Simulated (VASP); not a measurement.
# ScAl3 in VASP: notebook

The runs below take ScAl3 through single point, with r2SCAN.

All numbers are computed with VASP 6.6.1; they aren't measurements. Logs are shortened: lines on timing, memory, paths and dates and some standing lists are left out, and cuts for length are marked.

## Step 1: The cell of the first run

The structure is cubic, space group Pm-3m (No. 221). Conventional cell: a = 4.086 Å, b = 4.086 Å, c = 4.086 Å, α = 90.00°, β = 90.00°, γ = 90.00°. Within 3.8 Å of Sc (site symmetry m-3m) lie 12 Al at 2.89 Å. Al (site symmetry 4/mmm) has 4 Sc at 2.89 Å and 8 Al at 2.89 Å within 3.8 Å.

## Step 2: Single point, r2SCAN

Contents of POSCAR:

```
ScAl3
1.0
    4.0855365706      0.0000000000      0.0000000000
    0.0000000000      4.0855365706      0.0000000000
    0.0000000000      0.0000000000      4.0855365706
Sc Al
1 3
Direct
    0.0000000000      0.0000000000      0.0000000000
    0.5000000000      0.0000000000      0.5000000000
    0.0000000000      0.5000000000      0.5000000000
    0.5000000000      0.5000000000      0.0000000000
```

Contents of INCAR.step1:

```
  ALGO = Normal
  EDIFF = 1E-4
  ENCUT = 520
  GGA = PE
  ISMEAR = 0
  LASPH = True
  LCHARG = False
  LREAL = False
  LWAVE = True
  NBANDS = 18
  NELM = 60
  PREC = Accurate
  SIGMA = 0.1
```

Contents of INCAR.step2:

```
  ALGO = Normal
  EDIFF = 1E-7
  ENCUT = 520
  ISIF = 2
  ISMEAR = 0
  ISTART = 1
  LASPH = True
  LCHARG = False
  LMIXTAU = True
  LREAL = False
  LWAVE = False
  METAGGA = R2SCAN
  NBANDS = 18
  NELM = 60
  PREC = Accurate
  SIGMA = 0.1
```

Contents of KPOINTS:

```
k-points
0
Gamma
  14 14 14
```

Potentials or basis: VASP PAW PBE potentials, release 64 (Sc_sv, Al).

Launch:

```console
cat potpaw_PBE.64/Sc_sv/POTCAR potpaw_PBE.64/Al/POTCAR > POTCAR
cp INCAR.step1 INCAR
mpirun -np 1 vasp_std > vasp.out
cp INCAR.step2 INCAR
mpirun -np 1 vasp_std > vasp.out
```

OUTCAR:

```text
EDIFF = 1E-7
   ENCUT = 520
   ISIF = 2
   ISMEAR = 0
   ISTART = 1
   LASPH = True
   LREAL = False
   METAGGA = R2SCAN
   NELM = 60
   PREC = Accurate

 ion  position               nearest neighbor table
   1  0.000  0.000  0.000-   2 2.89   3 2.89   4 2.89   2 2.89   3 2.89   3 2.89   4 2.89   3 2.89
                             2 2.89   4 2.89   2 2.89   4 2.89
   2  0.500  0.000  0.500-   1 2.89   3 2.89   4 2.89   1 2.89   4 2.89   3 2.89   4 2.89   4 2.89
                             1 2.89   3 2.89   1 2.89   3 2.89
   3  0.000  0.500  0.500-   1 2.89   2 2.89   4 2.89   1 2.89   4 2.89   1 2.89   2 2.89   1 2.89
                             2 2.89   4 2.89   4 2.89   2 2.89
   4  0.500  0.500  0.000-   1 2.89   2 2.89   3 2.89   2 2.89   3 2.89   1 2.89   2 2.89   2 2.89
                             1 2.89   3 2.89   3 2.89   1 2.89

  LATTYP: Found a simple cubic cell.
 ALAT       =     4.0855365706

  Lattice vectors:

 A1 = (   4.0855365706,   0.0000000000,   0.0000000000)
 A2 = (   0.0000000000,   4.0855365706,   0.0000000000)
 A3 = (   0.0000000000,   0.0000000000,   4.0855365706)

Analysis of symmetry for initial positions (statically):
=====================================================================
 Subroutine PRICEL returns:
 Original cell was already a primitive cell.

 Routine SETGRP: Setting up the symmetry group for a
 simple cubic supercell.

 Subroutine GETGRP returns: Found 48 space group operations
 (whereof 48 operations were pure point group operations)
 out of a pool of 48 trial point group operations.

The static configuration has the point symmetry O_h .

Analysis of symmetry for dynamics (positions and initial velocities):
=====================================================================
 Subroutine PRICEL returns:
 Original cell was already a primitive cell.

 Routine SETGRP: Setting up the symmetry group for a
 simple cubic supercell.

 Subroutine GETGRP returns: Found 48 space group operations
 (whereof 48 operations were pure point group operations)
 out of a pool of 48 trial point group operations.

The dynamic configuration has the point symmetry O_h .

 Subroutine INISYM returns: Found 48 space group operations
 (whereof 48 operations are pure point group operations),
 and found     1 'primitive' translations

----------------------------------------------------------------------------------------

[... 96 lines left out ...]
   EDIFF  = 0.1E-06   stopping-criterion for ELM
   LREAL  =      F    real-space projection
   EDIFFG = 0.1E-05   stopping-criterion for IOM
   NSW    =      0    number of steps for IOM
   IBRION =     -1    ionic relax: 0-MD 1-quasi-New 2-CG
   NFREE  =      0    steps in history (QN), initial steepest desc. (CG)
   ISIF   =      2    stress and relaxation
   ISYM   =      2    0-nonsym 1-usesym 2-fastsym
   POTIM  = 0.5000    time-step for ionic-motion
   TEBEG  =    0.0;   TEEND  =   0.0 temperature during run
   PSTRESS=    0.0 pullay stress
   NELECT =      20.0000    total number of electrons
   NUPDOWN=      -1.0000    fix difference up-down
   EMIN   =  10.00;   EMAX   =-10.00  energy-range for DOS
   EFERMI =   0.00;   METHOD = LEGACY
   ISMEAR =     0;   SIGMA  =   0.10  broadening in eV -4-tet -1-fermi 0-gaus
   EFERMI_NEDOS =   21; number of points for ismear=-14 and -15
   IALGO  =     38    algorithm
   IMIX   =      4    mixing-type and parameters
     AMIX     =   0.40;   BMIX     =  1.00
     AMIX_MAG =   1.60;   BMIX_MAG =  1.00
  volume/ion in A,a.u.               =      17.05       115.05
  Fermi-wavevector in a.u.,A,eV,Ry     =   1.087683  2.055423 16.096435  1.183055
  Thomas-Fermi vector in A             =   2.223848
   LORBIT       =      0    0 simple, 1 ext, 2 COOP (PROOUT), +10 PAW based schemes
   METAGGA = R2SCAN    functional components
   LHFCALC =     F    Hartree Fock is set to
   AEXX    =    0.0000 exact exchange contribution
   IVDW    =     0    specifies the selected vdW correction
   LEPSILON=     F    determine dielectric tensor
   LRPA    =     F    only Hartree local field effects (RPA)
 non-spin polarized calculation
 Gauss-broadening in eV      SIGMA  =   0.10
  energy-cutoff  :      520.00
  volume of cell :       68.19
 maximum number of plane-waves:      1860
   NGX = 15   NGY = 15   NGZ = 15

 number of electron      19.9999996 magnetization

 Free energy of the ion-electron system (eV)
  ---------------------------------------------------
  ext. energy  EPLUGINS =         0.00000000
  ---------------------------------------------------
  free energy    TOTEN  =       -33.51346666 eV

  energy without entropy =      -33.50789305  energy(sigma->0) =      -33.51067985

 E-fermi :   7.3479     XC(G=0): -11.1305

 val. band max:        7.3446703553   @ k =   0.2857   0.2857   0.0000
 cond. band min:       7.3706375092   @ k =   0.5000   0.2857   0.2143
 fundamental gap:      0.0259671539
 Fermi energy:         7.3478787455

 k-point     1 :       0.0000    0.0000    0.0000
  band No.  band energies     occupation
      1     -43.7516      2.00000
      2     -21.4907      2.00000
      3     -21.4907      2.00000
      4     -21.4907      2.00000
      5      -3.3291      2.00000
      6       4.6060      2.00000
[... 481 lines left out ...]
      5      -1.7181      2.00000
      6       1.0170      2.00000
[... 10 lines left out ...]
     17      12.5640      0.00000
     18      13.0813      0.00000

 [... further k-points ...]

------------------------ aborting loop because EDIFF is reached ----------------------------------------

  FORCE on cell =-STRESS in cart. coord.  units (eV):
  Direction    XX          YY          ZZ          XY          YZ          ZX
  --------------------------------------------------------------------------------------
  -------------------------------------------------------------------------------------
  Total        0.0187716      0.0187716      0.0187716      0.0000000      0.0000000     -0.0000000
  in kB        0.4410272      0.4410272      0.4410272      0.0000000      0.0000000     -0.0000000
  external PRESSURE =       0.4410272 kB  Pullay stress =       0.0000000 kB

 VOLUME and BASIS-vectors are now :
 -----------------------------------------------------------------------------
  energy-cutoff  :      520.00
  volume of cell :       68.19
      direct lattice vectors                 reciprocal lattice vectors
     4.085536571  0.000000000  0.000000000     0.244765891  0.000000000  0.000000000
     0.000000000  4.085536571  0.000000000     0.000000000  0.244765891  0.000000000
     0.000000000  0.000000000  4.085536571     0.000000000  0.000000000  0.244765891

 POSITION                                       TOTAL-FORCE (eV/Angst)
 -----------------------------------------------------------------------------------
      0.00000      0.00000      0.00000         0.000000      0.000000      0.000000
      2.04277      0.00000      2.04277         0.000000      0.000000      0.000000
      0.00000      2.04277      2.04277         0.000000      0.000000      0.000000
      2.04277      2.04277      0.00000         0.000000      0.000000      0.000000
 -----------------------------------------------------------------------------------
    total drift:                               -0.000000     -0.000000      0.000000

  FREE ENERGIE OF THE ION-ELECTRON SYSTEM (eV)
  ---------------------------------------------------
  free  energy   TOTEN  =       -33.5134666560 eV

  energy  without entropy=      -33.5078930535  energy(sigma->0) =      -33.51067985
```

OSZICAR.step1:

```text
N       E                     dE             d eps       ncg     rms          rms(c)
DAV:   1     0.108530303410E+03    0.10853E+03   -0.82842E+03  4320   0.101E+03
DAV:   2    -0.152385662902E+02   -0.12377E+03   -0.12086E+03  4328   0.291E+02
DAV:   3    -0.201660337791E+02   -0.49275E+01   -0.47136E+01  6556   0.553E+01
DAV:   4    -0.202938325329E+02   -0.12780E+00   -0.12744E+00  6524   0.921E+00
DAV:   5    -0.202961017144E+02   -0.22692E-02   -0.22689E-02  6332   0.110E+00    0.892E+00
DAV:   6    -0.193660216229E+02    0.93008E+00   -0.35463E+00  6490   0.199E+01    0.309E+00
DAV:   7    -0.193223756350E+02    0.43646E-01   -0.11281E-01  6546   0.254E+00    0.187E+00
DAV:   8    -0.192991227212E+02    0.23253E-01   -0.42303E-02  6914   0.171E+00    0.305E-01
DAV:   9    -0.192988467916E+02    0.27593E-03   -0.82055E-03  6738   0.101E+00    0.182E-01
DAV:  10    -0.192985127842E+02    0.33401E-03   -0.12359E-03  6420   0.356E-01    0.446E-02
DAV:  11    -0.192985214858E+02   -0.87016E-05   -0.65621E-05  2870   0.747E-02
   1 F= -.19298521E+02 E0= -.19295394E+02  d E =-.625453E-02
```

It took 3.2 min on 1 thread of AMD EPYC 9R45 (Zen 5), shared host; peak memory 0.24 GiB.

Results:

- Free energy: -33.5135 eV
- Pressure: 0.0 GPa
- Band gap on the k mesh: zero (bands 10 and 11 overlap by 4.26 eV)

Levels at points of the mesh, in eV from the Fermi level:
| k point | band 8 | band 9 | band 10 | band 11 | band 12 | band 13 |
| --- | --- | --- | --- | --- | --- | --- |
| (0.00, 0.00, 0.00) | -2.04 | -2.04 | -2.04 | 1.29 | 1.39 | 1.39 |
| (0.50, 0.00, 0.00) | -1.88 | -1.61 | 0.96 | 0.96 | 1.17 | 1.32 |
| (0.50, 0.50, 0.00) | -4.72 | -0.59 | -0.59 | 1.18 | 1.49 | 2.30 |
| (0.50, 0.50, 0.50) | -4.85 | -3.30 | -3.30 | -3.30 | 1.04 | 2.88 |

Caveat: the PAW data sets were made with another functional, which shifts forces and pressure a little.

(Continued in part 2 of 2.)

The gap in the log of VASP goes by the Fermi energy; the results here count the filled bands.